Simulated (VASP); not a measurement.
# Cu12Si in VASP: further runs, part 2 of 2

VASP 6.6.1. The steps go on from the part before.

### Step 4. Single point, PBE+D3(BJ)

The input, INCAR:

```
SYSTEM = Cu12Si
PREC     = Accurate       ! precision mode
ENCUT    = 520            ! plane-wave cutoff, eV
EDIFF    = 1E-6           ! SCF threshold, eV
ISMEAR   = 0              ! smearing method
SIGMA    = 0.1            ! smearing width, eV
LREAL    = .False.        ! projectors in reciprocal space
LASPH    = .True.         ! aspherical terms in the spheres
NELM     = 80             ! most SCF steps
ALGO     = Normal         ! electronic algorithm
ISIF     = 2              ! what is computed and relaxed
LWAVE    = .False.        ! write WAVECAR
LCHARG   = .False.        ! write CHGCAR
LDIPOL   = .True.       
IDIPOL   = 3            
DIPOL    = 0.5 0.5 0.305
GGA      = PE             ! functional
IVDW     = 12             ! dispersion correction
NBANDS   = 80             ! bands
```

The input, KPOINTS:

```
regular mesh
0
Gamma
  6 6 1
  0 0 0
```

The input, POSCAR:

```
Cu12Si
1.0
    5.0378287988      0.0000000000      0.0000000000
   -2.5189143994      4.3628877197      0.0000000000
    0.0000000000      0.0000000000     21.1210738952
Cu Si
12 1
Direct
    0.3333333333      0.1666666667      0.1893843097
    0.3333333333      0.6666666667      0.1893843097
    0.8333333333      0.1666666667      0.1893843097
    0.8333333333      0.6666666667      0.1893843097
    0.1666666667      0.3333333333      0.2869418959
    0.1666666667      0.8333333333      0.2869418959
    0.6666666667      0.3333333333      0.2869418959
    0.6666666667      0.8333333333      0.2869418959
    0.0000000000      0.0000000000      0.3845009934
    0.0000000000      0.5000000000      0.3845009934
    0.5000000000      0.0000000000      0.3845009934
    0.5000000000      0.5000000000      0.3845009934
    0.3333333333      0.1666666667      0.5265392257
```

Potentials or basis: VASP PAW PBE potentials, release 64 (Cu, Si).

The run is started by

```bash
> cat potpaw_PBE.64/Cu/POTCAR potpaw_PBE.64/Si/POTCAR > POTCAR
> mpirun -np 1 vasp_std > vasp.out
```

OUTCAR:

```text
SYSTEM = Cu12Si
   PREC = Accurate
   ENCUT = 520
   EDIFF = 1E-6
   ISMEAR = 0
   LREAL = .False.
   LASPH = .True.
   NELM = 80
   ISIF = 2
   GGA = PE
   IVDW = 12
 IVDW          = 12

 ion  position               nearest neighbor table
   1  0.333  0.167  0.189-   3 2.52   3 2.52   4 2.52   2 2.52   2 2.52   4 2.52   5 2.52   7 2.52
                             6 2.52
   2  0.333  0.667  0.189-   4 2.52   4 2.52   1 2.52   1 2.52   3 2.52   3 2.52   6 2.52   8 2.52
                             5 2.52
   3  0.833  0.167  0.189-   1 2.52   1 2.52   4 2.52   4 2.52   2 2.52   2 2.52   7 2.52   5 2.52
                             8 2.52
   4  0.833  0.667  0.189-   2 2.52   2 2.52   3 2.52   3 2.52   1 2.52   1 2.52   8 2.52   6 2.52
                             7 2.52
   5  0.167  0.333  0.287-   7 2.52   7 2.52   8 2.52   6 2.52   6 2.52   8 2.52   1 2.52   3 2.52
                             2 2.52  12 2.52   9 2.52  10 2.52
   6  0.167  0.833  0.287-   8 2.52   8 2.52   5 2.52   5 2.52   7 2.52   7 2.52   2 2.52   4 2.52
                             1 2.52  11 2.52  10 2.52   9 2.52
   7  0.667  0.333  0.287-   5 2.52   5 2.52   8 2.52   8 2.52   6 2.52   6 2.52   3 2.52   1 2.52
                             4 2.52  10 2.52  11 2.52  12 2.52
   8  0.667  0.833  0.287-   6 2.52   6 2.52   7 2.52   7 2.52   5 2.52   5 2.52   4 2.52   2 2.52
                             3 2.52   9 2.52  12 2.52  11 2.52
   9  0.000  0.000  0.385-  11 2.52  11 2.52  12 2.52  10 2.52  10 2.52  12 2.52   8 2.52   5 2.52
                             6 2.52
  10  0.000  0.500  0.385-  12 2.52  12 2.52   9 2.52   9 2.52  11 2.52  11 2.52   7 2.52   6 2.52
                             5 2.52
  11  0.500  0.000  0.385-   9 2.52   9 2.52  12 2.52  12 2.52  10 2.52  10 2.52   6 2.52   7 2.52
                             8 2.52
  12  0.500  0.500  0.385-  10 2.52  10 2.52  11 2.52  11 2.52   9 2.52   9 2.52   5 2.52   8 2.52
                             7 2.52
  13  0.333  0.167  0.527-

  LATTYP: Found a hexagonal cell.
 ALAT       =     5.0378287988
 C/A-ratio  =     4.1924953663

  Lattice vectors:

 A1 = (   5.0378287988,   0.0000000000,   0.0000000000)
 A2 = (  -2.5189143994,   4.3628877197,   0.0000000000)
 A3 = (   0.0000000000,   0.0000000000,  21.1210738952)

Analysis of symmetry for initial positions (statically):
=====================================================================
 Subroutine PRICEL returns:
 Original cell was already a primitive cell.

 Routine SETGRP: Setting up the symmetry group for a
 hexagonal supercell.

 Subroutine GETGRP returns: Found  6 space group operations
 (whereof  2 operations were pure point group operations)
 out of a pool of 24 trial point group operations.

The static configuration has the point symmetry C_1h.
 The point group associated with its full space group is C_3v.

Analysis of symmetry for dynamics (positions and initial velocities):
=====================================================================
 Subroutine PRICEL returns:
 Original cell was already a primitive cell.

 Routine SETGRP: Setting up the symmetry group for a
 hexagonal supercell.

 Subroutine GETGRP returns: Found  6 space group operations
 (whereof  2 operations were pure point group operations)
 out of a pool of 24 trial point group operations.

The dynamic configuration has the point symmetry C_1h.
 The point group associated with its full space group is C_3v.

 Subroutine INISYM returns: Found  6 space group operations
 (whereof  2 operations are pure point group operations),
[... 97 lines left out ...]
   LASPH  =      T    aspherical Exc in radial PAW
   ENCUT  =  520.0 eV  38.22 Ry    6.18 a.u.   9.37  9.37 39.27*2*pi/ulx,y,z
   NELM   =     80;   NELMIN=  2; NELMDL= -5     # of ELM steps
   EDIFF  = 0.1E-05   stopping-criterion for ELM
   LREAL  =      F    real-space projection
   EDIFFG = 0.1E-04   stopping-criterion for IOM
   NSW    =      0    number of steps for IOM
   IBRION =     -1    ionic relax: 0-MD 1-quasi-New 2-CG
   NFREE  =      0    steps in history (QN), initial steepest desc. (CG)
   ISIF   =      2    stress and relaxation
   ISYM   =      2    0-nonsym 1-usesym 2-fastsym
   POTIM  = 0.5000    time-step for ionic-motion
   TEBEG  =    0.0;   TEEND  =   0.0 temperature during run
   PSTRESS=    0.0 pullay stress
   NELECT =     136.0000    total number of electrons
   NUPDOWN=      -1.0000    fix difference up-down
   EMIN   =  10.00;   EMAX   =-10.00  energy-range for DOS
   EFERMI =   0.00;   METHOD = LEGACY
   ISMEAR =     0;   SIGMA  =   0.10  broadening in eV -4-tet -1-fermi 0-gaus
   EFERMI_NEDOS =   21; number of points for ismear=-14 and -15
   IALGO  =     38    algorithm
   IMIX   =      4    mixing-type and parameters
     AMIX     =   0.40;   BMIX     =  1.00
     AMIX_MAG =   1.60;   BMIX_MAG =  1.00
  volume/ion in A,a.u.               =      35.71       240.98
  Fermi-wavevector in a.u.,A,eV,Ry     =   1.087285  2.054670 16.084648  1.182188
  Thomas-Fermi vector in A             =   2.223441
   LORBIT       =      0    0 simple, 1 ext, 2 COOP (PROOUT), +10 PAW based schemes
   GGA     = PE    functional components
   LHFCALC =     F    Hartree Fock is set to
   AEXX    =    0.0000 exact exchange contribution
   IVDW    =    12    specifies the selected vdW correction
   LEPSILON=     F    determine dielectric tensor
   LRPA    =     F    only Hartree local field effects (RPA)
 non-spin polarized calculation
 Gauss-broadening in eV      SIGMA  =   0.10
  energy-cutoff  :      520.00
  volume of cell :      464.23
 maximum number of plane-waves:     12559
 NGX is ok and might be reduce to    40

 dipolmoment           0.000000      0.000000      0.033108 electrons x Angstroem

 number of electron     136.0000037 magnetization

 dipolmoment           0.000000      0.000000     -0.060431 electrons x Angstroem

 Free energy of the ion-electron system (eV)
  ---------------------------------------------------
  ext. energy  EPLUGINS =         0.00000000
  ---------------------------------------------------
  free energy    TOTEN  =       -43.35581207 eV

  energy without entropy =      -43.28056552  energy(sigma->0) =      -43.31818880

 E-fermi :  -0.3933     XC(G=0):  -5.4255

 val. band max:       -0.4301555437   @ k =   0.3333   0.1667   0.0000
 cond. band min:      -0.3879137636   @ k =   0.0000   0.0000   0.0000
 fundamental gap:      0.0422417801
 Fermi energy:        -0.3933430435

 k-point     1 :       0.0000    0.0000    0.0000
  band No.  band energies     occupation
      1      -9.2720      2.00000
      2      -7.4637      2.00000
      3      -6.8810      2.00000
      4      -5.7123      2.00000
      5      -5.3223      2.00000
      6      -5.3223      2.00000
[... 570 lines left out ...]
     79       4.0221      0.00000
     80       4.5228      0.00000

------------------------ aborting loop because EDIFF is reached ----------------------------------------

 vacuum level on the upper side and lower side of the slab       (xc-potential included)        -0.481         0.068

 Edisp (eV)   -5.18653

 E8    (eV) :    -2.3125

  FORCE on cell =-STRESS in cart. coord.  units (eV):
  Direction    XX          YY          ZZ          XY          YZ          ZX
  --------------------------------------------------------------------------------------
  -------------------------------------------------------------------------------------
  Total      -4.98051    -4.98051    -5.02114    -0.00000     0.00000     0.00000
  in kB     -17.18902   -17.18902   -17.32922    -0.00000     0.00000     0.00000
  external pressure =      -17.24 kB  Pullay stress =        0.00 kB

 VOLUME and BASIS-vectors are now :
 -----------------------------------------------------------------------------
  energy-cutoff  :      520.00
  volume of cell :      464.23
      direct lattice vectors                 reciprocal lattice vectors
     5.037828799  0.000000000  0.000000000     0.198498210  0.114602995  0.000000000
    -2.518914399  4.362887720  0.000000000     0.000000000  0.229205990  0.000000000
     0.000000000  0.000000000 21.121073895     0.000000000  0.000000000  0.047346077

 POSITION                                       TOTAL-FORCE (eV/Angst)
 -----------------------------------------------------------------------------------
      1.25946      0.72715      4.00000         0.000000      0.000000     -0.053760
     -0.00000      2.90859      4.00000        -0.005860     -0.003383     -0.109468
      3.77837      0.72715      4.00000         0.000000      0.006767     -0.109468
      2.51891      2.90859      4.00000         0.005860     -0.003383     -0.109468
      0.00000      1.45430      6.06052        -0.025343      0.014632      0.001633
     -1.25946      3.63574      6.06052         0.000000     -0.029264      0.001633
      2.51891      1.45430      6.06052         0.025343      0.014632      0.001633
      1.25946      3.63574      6.06052         0.000000     -0.000000      0.108151
      0.00000      0.00000      8.12107         0.120892      0.069797      0.670028
     -1.25946      2.18144      8.12107         0.000000      0.000000      0.341426
      2.51891      0.00000      8.12107        -0.120892      0.069797      0.670028
      1.25946      2.18144      8.12107        -0.000000     -0.139594      0.670028
      1.25946      0.72715     11.12107         0.000000     -0.000000     -2.082398
 -----------------------------------------------------------------------------------
    total drift:                               -0.000001     -0.000002      0.002237

  FREE ENERGIE OF THE ION-ELECTRON SYSTEM (eV)
  ---------------------------------------------------
  free  energy   TOTEN  =       -48.5423417671 eV

  energy  without entropy=      -48.4670952169  energy(sigma->0) =      -48.50471849

 vacuum level on the upper side and lower side of the slab         3.737         4.294
```

Run time: 9.8 min. Hardware: 1 thread of AMD EPYC 9R14 (Zen 4), shared host; peak memory 0.58 GiB.

What came out:

```yaml
Free_energy: -48.5423 eV
Largest_force: 2.082 eV/Å
Band_gap_on_the_k_mesh: zero (bands 68 and 69 overlap by 0.15 eV)
Dispersion_energy_per_atom: -0.399 eV
```

Forces in eV/Å, atoms in the order of the input:
```
Cu   0.000  0.000 -0.054
Cu  -0.006 -0.003 -0.109
Cu   0.000  0.007 -0.109
Cu   0.006 -0.003 -0.109
Cu  -0.025  0.015  0.002
Cu   0.000 -0.029  0.002
Cu   0.025  0.015  0.002
Cu   0.000  0.000  0.108
Cu   0.121  0.070  0.670
Cu   0.000  0.000  0.341
Cu  -0.121  0.070  0.670
Cu   0.000 -0.140  0.670
Si   0.000  0.000 -2.082
```

### Step 5. Summary

```csv
cell,gap on the mesh (eV),largest force (eV/Å)
"as given, atomic positions A",none,2.07
"as given, atomic positions B",none,2.07
"as given, atomic positions C",none,2.08
```

Alike in all rows: task single point; level PBE+D3(BJ); potentials or basis VASP PAW PBE potentials, release 64 (Cu, Si); no spin polarisation; k mesh 6 × 6 × 1; cutoff (eV) 520; smearing gaussian 0.1 eV.

Absolute energies hang on the potentials; compare differences alone.

The gap in the log of VASP goes by the Fermi energy; the results here count the filled bands.